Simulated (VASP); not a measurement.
# K3LiCl4 (P1) in VASP: single point with PBEsol

Aim: the single point of K3LiCl4 with PBEsol.

Program: VASP 6.6.1. These are calculated values, not measurements. Logs are shortened: lines on timing, memory, paths and dates and some standing lists are left out, and cuts for length are marked.

## 1. The cell of the first run

The typed cell holds 8 atoms: a = 7.364 Å, b = 7.368 Å, c = 7.337 Å, α = 130.33°, β = 130.32°, γ = 73.20°.

## 2. Single point, PBEsol

Contents of INCAR:

```
SYSTEM = K3LiCl4
ALGO = Normal
EDIFF = 1E-6
ENCUT = 520
GGA = PS
ISIF = 2
ISMEAR = -1
LASPH = .True.
LCHARG = .False.
LREAL = .False.
LWAVE = .False.
NBANDS = 39
NELM = 100
PREC = Accurate
SIGMA = 0.05
```

Contents of KPOINTS:

```
k-points
0
Gamma
  4 4 4
  0 0 0
```

Contents of POSCAR:

```
K3LiCl4
1.0
   -3.1042207128      3.1028207071      5.9127796192
    3.1071392939     -3.1073789344      5.9147064916
    3.0694053504      3.0733623790     -5.9134449961
K Li Cl
3 1 4
Direct
    0.4898231703      0.5012555927     -0.0125699654
    0.2402545889      0.7511432561      0.4876676760
    0.7402898301      0.2512102948      0.4877199558
   -0.0748106321      0.0662252648     -0.0127095744
   -0.0088888467      0.4441973401      0.4315234001
    0.7770887951      0.7825903317     -0.0123581177
    0.5468999349      0.0001072230      0.5431983043
    0.2089416863      0.2145444347     -0.0123399094
```

Potentials or basis: VASP PAW PBE potentials, release 64 (K_sv, Li_sv, Cl).

Command:

```sh
cat potpaw_PBE.64/K_sv/POTCAR potpaw_PBE.64/Li_sv/POTCAR potpaw_PBE.64/Cl/POTCAR > POTCAR
mpirun -np 1 vasp_std > vasp.out
```

OUTCAR:

```text
SYSTEM = K3LiCl4
   EDIFF = 1E-6
   ENCUT = 520
   GGA = PS
   ISIF = 2
   ISMEAR = -1
   LASPH = .True.
   LREAL = .False.
   NELM = 100
   PREC = Accurate

 ion  position               nearest neighbor table
   1  0.490  0.501  0.987-   5 3.10   7 3.10   5 3.12   7 3.12
   2  0.240  0.751  0.488-   5 2.98   7 2.98   8 3.10   6 3.10   6 3.13   8 3.13
   3  0.740  0.251  0.488-   7 2.98   5 2.98   8 3.10   6 3.10   8 3.13   6 3.13
   4  0.925  0.066  0.987-   7 2.37   5 2.37   8 2.62   6 2.62
   5  0.991  0.444  0.432-   4 2.37   2 2.98   3 2.98   1 3.10   1 3.12
   6  0.777  0.783  0.988-   4 2.62   3 3.10   2 3.10   2 3.13   3 3.13
   7  0.547  0.000  0.543-   4 2.37   3 2.98   2 2.98   1 3.10   1 3.12
   8  0.209  0.215  0.988-   4 2.62   3 3.10   2 3.10   3 3.13   2 3.13

  LATTYP: Found a triclinic cell.
 ALAT       =     6.1766384434
 B/A-ratio  =     1.4062707627
 C/A-ratio  =     1.1929527001
 COS(alpha) =     0.0000108646
 COS(beta)  =     0.4241622935
 COS(gamma) =     0.7031765030

  Lattice vectors:

 A1 = (   6.1765446443,  -0.0340165554,   0.0012614955)
 A2 = (   6.1417292819,   6.1421665307,   0.0005961186)
 A3 = (   3.1071392939,  -3.1073789344,   5.9147064916)

Analysis of symmetry for initial positions (statically):
=====================================================================
 Subroutine PRICEL returns:
 Original cell was already a primitive cell.

 Routine SETGRP: Setting up the symmetry group for a
 triclinic supercell.

 Subroutine GETGRP returns: Found  1 space group operations
 (whereof  1 operations were pure point group operations)
 out of a pool of  2 trial point group operations.

The static configuration has the point symmetry C_1 .

Analysis of symmetry for dynamics (positions and initial velocities):
=====================================================================
 Subroutine PRICEL returns:
 Original cell was already a primitive cell.

 Routine SETGRP: Setting up the symmetry group for a
 triclinic supercell.

 Subroutine GETGRP returns: Found  1 space group operations
 (whereof  1 operations were pure point group operations)
 out of a pool of  2 trial point group operations.

The dynamic configuration has the point symmetry C_1 .

 Subroutine INISYM returns: Found  1 space group operations
 (whereof  1 operations are pure point group operations),
 and found     1 'primitive' translations

----------------------------------------------------------------------------------------

                                     Primitive cell

  volume of cell :     225.5873

  direct lattice vectors                    reciprocal lattice vectors
    -3.104220713  3.102820707  5.912779619     0.000874508  0.161926344  0.084611010
     3.107139294 -3.107378934  5.914706492     0.161890637  0.000921688  0.084509227
     3.069405350  3.073362379 -5.913444996     0.162799582  0.162830008  0.000022581

  length of vectors
     7.363738548  7.368437508  7.337277236     0.182701747  0.182623211  0.230254894

  position of ions in fractional coordinates (direct lattice)
     0.489823170  0.501255593  0.987430035
     0.240254589  0.751143256  0.487667676
     0.740289830  0.251210295  0.487719956
     0.925189368  0.066225265  0.987290426
     0.991111153  0.444197340  0.431523400
     0.777088795  0.782590332  0.987641882
     0.546899935  0.000107223  0.543198304
     0.208941686  0.214544435  0.987660091

  ion indices of the primitive-cell ions
   primitive index   ion index
                 1           1
                 2           2
                 3           3
                 4           4
                 5           5
                 6           6
                 7           7
                 8           8

----------------------------------------------------------------------------------------

 KPOINTS: k-points

Automatic generation of k-mesh.
 Grid dimensions read from file:
 generate k-points for:    4    4    4

 Generating k-lattice:

  Cartesian coordinates                     Fractional coordinates (reciprocal lattice)
     0.000218627  0.040481586  0.021152752     0.250000000  0.000000000  0.000000000
     0.040472659  0.000230422  0.021127307     0.000000000  0.250000000 -0.000000000
     0.040699896  0.040707502  0.000005645    -0.000000000  0.000000000  0.250000000

  Length of vectors
     0.045675437  0.045655803  0.057563723

  Shift w.r.t. Gamma in fractional coordinates (k-lattice)
     0.000000000  0.000000000  0.000000000

 Subroutine IBZKPT returns following result:
 ===========================================

 Found     36 irreducible k-points:

 Following reciprocal coordinates:
            Coordinates               Weight
  0.000000  0.000000  0.000000      1.000000
  0.250000 -0.000000 -0.000000      2.000000
 -0.250000 -0.000000  0.250000      2.000000
  0.500000 -0.000000 -0.000000      1.000000
  0.500000 -0.000000  0.500000      1.000000
 -0.000000  0.250000 -0.000000      2.000000
[... 16 lines left out ...]
 -0.000000 -0.250000  0.500000      2.000000
  0.250000  0.250000  0.250000      2.000000
 [... further k-points ...]
   k-points           NKPTS =     36   k-points in BZ     NKDIM =     36   number of bands    NBANDS=     39
   number of dos      NEDOS =    301   number of ions     NIONS =      8
   total plane-waves  NPLWV = 175616
   dimension x,y,z NGX =    56 NGY =   56 NGZ =   56
   dimension x,y,z NGXF=   112 NGYF=  112 NGZF=  112
   ions per type =               3   1   4
   NGX,Y,Z   is equivalent  to a cutoff of  12.64, 12.63, 12.69 a.u.
   NGXF,Y,Z  is equivalent  to a cutoff of  25.29, 25.27, 25.38 a.u.
 SYSTEM =  K3LiCl4
   PREC   = accura    normal or accurate (medium, high low for compatibility)
   ISTART =      0    job   : 0-new  1-cont  2-samecut
   ICHARG =      2    charge: 1-file 2-atom 10-const
   ISPIN  =      1    spin polarized calculation?
   LNONCOLLINEAR =      F non collinear calculations
   LSORBIT =      F    spin-orbit coupling
   LASPH  =      T    aspherical Exc in radial PAW
   ENCUT  =  520.0 eV  38.22 Ry    6.18 a.u.  13.69 13.70 13.64*2*pi/ulx,y,z
   NELM   =    100;   NELMIN=  2; NELMDL= -5     # of ELM steps
   EDIFF  = 0.1E-05   stopping-criterion for ELM
   LREAL  =      F    real-space projection
   EDIFFG = 0.1E-04   stopping-criterion for IOM
   NSW    =      0    number of steps for IOM
   IBRION =     -1    ionic relax: 0-MD 1-quasi-New 2-CG
   NFREE  =      0    steps in history (QN), initial steepest desc. (CG)
   ISIF   =      2    stress and relaxation
   ISYM   =      2    0-nonsym 1-usesym 2-fastsym
   POTIM  = 0.5000    time-step for ionic-motion
   TEBEG  =    0.0;   TEEND  =   0.0 temperature during run
   PSTRESS=    0.0 pullay stress
   NELECT =      58.0000    total number of electrons
   NUPDOWN=      -1.0000    fix difference up-down
   EMIN   =  10.00;   EMAX   =-10.00  energy-range for DOS
   EFERMI =   0.00;   METHOD = LEGACY
   ISMEAR =    -1;   SIGMA  =   0.05  broadening in eV -4-tet -1-fermi 0-gaus
   EFERMI_NEDOS =   21; number of points for ismear=-14 and -15
   IALGO  =     38    algorithm
   IMIX   =      4    mixing-type and parameters
     AMIX     =   0.40;   BMIX     =  1.00
     AMIX_MAG =   1.60;   BMIX_MAG =  1.00
  volume/ion in A,a.u.               =      28.20       190.29
  Fermi-wavevector in a.u.,A,eV,Ry     =   1.040989  1.967183 14.744050  1.083657
  Thomas-Fermi vector in A             =   2.175589
   LORBIT       =      0    0 simple, 1 ext, 2 COOP (PROOUT), +10 PAW based schemes
   GGA     = PS    functional components
   LHFCALC =     F    Hartree Fock is set to
   AEXX    =    0.0000 exact exchange contribution
   IVDW    =     0    specifies the selected vdW correction
   LEPSILON=     F    determine dielectric tensor
   LRPA    =     F    only Hartree local field effects (RPA)
 non-spin polarized calculation
  energy-cutoff  :      520.00
  volume of cell :      225.59
 maximum number of plane-waves:      6094
 NGX is ok and might be reduce to    56
   NGX = 27   NGY = 27   NGZ = 27

 number of electron      57.9999999 magnetization

 Free energy of the ion-electron system (eV)
  ---------------------------------------------------
  ext. energy  EPLUGINS =         0.00000000
  ---------------------------------------------------
  free energy    TOTEN  =       -28.37515686 eV

  energy without entropy =      -28.37515686  energy(sigma->0) =      -28.37515686

 E-fermi :  -0.3814     XC(G=0):  -7.7836

 val. band max:       -1.6371270068   @ k =   0.0000   0.0000   0.0000
 cond. band min:       3.4048198732   @ k =   0.0000   0.0000   0.0000
 fundamental gap:      5.0419468800
 Fermi energy:        -0.3813866534

 k-point     1 :       0.0000    0.0000    0.0000
  band No.  band energies     occupation
      1     -44.3565      2.00000
      2     -29.0037      2.00000
      3     -28.5361      2.00000
      4     -28.5265      2.00000
      5     -13.9955      2.00000
      6     -13.9900      2.00000
[... 31 lines left out ...]
     38       7.3252      0.00000
     39       7.7109      0.00000

 k-point     2 :       0.2500   -0.0000   -0.0000
  band No.  band energies     occupation
      1     -44.3565      2.00000
      2     -29.0035      2.00000
      3     -28.5346      2.00000
      4     -28.5278      2.00000
      5     -14.0616      2.00000
      6     -13.9722      2.00000
[... 31 lines left out ...]
     38       7.4300      0.00000
     39       7.6767      0.00000

 k-point     3 :      -0.2500   -0.0000    0.2500
  band No.  band energies     occupation
      1     -44.3565      2.00000
      2     -29.0035      2.00000
      3     -28.5346      2.00000
      4     -28.5278      2.00000
      5     -14.0619      2.00000
      6     -13.9718      2.00000
[... 31 lines left out ...]
     38       7.4292      0.00000
     39       7.6782      0.00000

 k-point     4 :       0.5000   -0.0000   -0.0000
  band No.  band energies     occupation
      1     -44.3565      2.00000
      2     -29.0034      2.00000
      3     -28.5313      2.00000
      4     -28.5311      2.00000
      5     -14.1121      2.00000
      6     -13.9611      2.00000
[... 31 lines left out ...]
     38       7.2726      0.00000
     39       7.8079      0.00000
[... 754 lines left out ...]
     38       7.4216      0.00000
     39       7.7972      0.00000

 k-point    23 :      -0.0000   -0.2500    0.5000
  band No.  band energies     occupation
      1     -44.3565      2.00000
      2     -29.0033      2.00000
      3     -28.5312      2.00000
      4     -28.5310      2.00000
      5     -14.1362      2.00000
      6     -13.9821      2.00000
[... 31 lines left out ...]
     38       7.4210      0.00000
     39       7.7978      0.00000

 k-point    24 :       0.2500    0.2500    0.2500
  band No.  band energies     occupation
      1     -44.3565      2.00000
      2     -29.0032      2.00000
      3     -28.5313      2.00000
      4     -28.5307      2.00000
      5     -14.1109      2.00000
      6     -14.0595      2.00000
[... 31 lines left out ...]
     38       7.9497      0.00000
     39       8.0346      0.00000

 [... further k-points ...]

------------------------ aborting loop because EDIFF is reached ----------------------------------------

  FORCE on cell =-STRESS in cart. coord.  units (eV):
  Direction    XX          YY          ZZ          XY          YZ          ZX
  --------------------------------------------------------------------------------------
  -------------------------------------------------------------------------------------
  Total        0.0373253      0.0379325      0.0806025      0.0207148      0.0038965     -0.0035610
  in kB        0.2650939      0.2694064      0.5724589      0.1471214      0.0276741     -0.0252911
  external PRESSURE =       0.3689864 kB  Pullay stress =       0.0000000 kB

 VOLUME and BASIS-vectors are now :
 -----------------------------------------------------------------------------
  energy-cutoff  :      520.00
  volume of cell :      225.59
      direct lattice vectors                 reciprocal lattice vectors
    -3.104220713  3.102820707  5.912779619     0.000874508  0.161926344  0.084611010
     3.107139294 -3.107378934  5.914706492     0.161890637  0.000921688  0.084509227
     3.069405350  3.073362379 -5.913444996     0.162799582  0.162830008  0.000022581

 POSITION                                       TOTAL-FORCE (eV/Angst)
 -----------------------------------------------------------------------------------
      3.06777      2.99697      0.02188        -0.004467      0.004627      0.000617
      3.08495     -0.08984      2.97957         0.001522     -0.001199      0.000611
     -0.02047      3.01532      2.97890         0.000417     -0.001845      0.000704
      0.36417      5.69921      0.02386        -0.008429      0.010353     -0.001357
     -0.37192      3.02118      5.93573         0.003893     -0.002913      0.000338
      3.05084      3.01474      3.38318         0.002530     -0.003080      0.005922
     -0.03007      3.36604      0.02216         0.002381     -0.002943      0.000003
      3.04955      3.01708     -3.33608         0.002152     -0.003000     -0.006838
 -----------------------------------------------------------------------------------
    total drift:                               -0.000350      0.000217      0.000034

  FREE ENERGIE OF THE ION-ELECTRON SYSTEM (eV)
  ---------------------------------------------------
  free  energy   TOTEN  =       -28.3751568646 eV

  energy  without entropy=      -28.3751568646  energy(sigma->0) =      -28.37515686
```

It took 11 min on 1 thread of Intel Xeon Platinum 8175M at 2.50GHz (Skylake/Cascade Lake), shared host; peak memory 0.57 GiB.

Results:

| Quantity | Value |
| --- | --- |
| Free energy | -28.3752 eV |
| Largest force | 0.013 eV/Å |
| Band gap on the k mesh | 5.04 eV |

Forces in eV/Å, atoms in the order of the input:
```
K   -0.004  0.005  0.001
K    0.002 -0.001  0.001
K    0.000 -0.002  0.001
Li  -0.008  0.010 -0.001
Cl   0.004 -0.003  0.000
Cl   0.003 -0.003  0.006
Cl   0.002 -0.003  0.000
Cl   0.002 -0.003 -0.007
```

Caveat: the cutoff is under 1.25 times the usual one of these potentials, so pressure, stress and relaxed cells hold a basis-set (Pulay) error; the PAW data sets were made with another functional, which shifts forces and pressure a little.
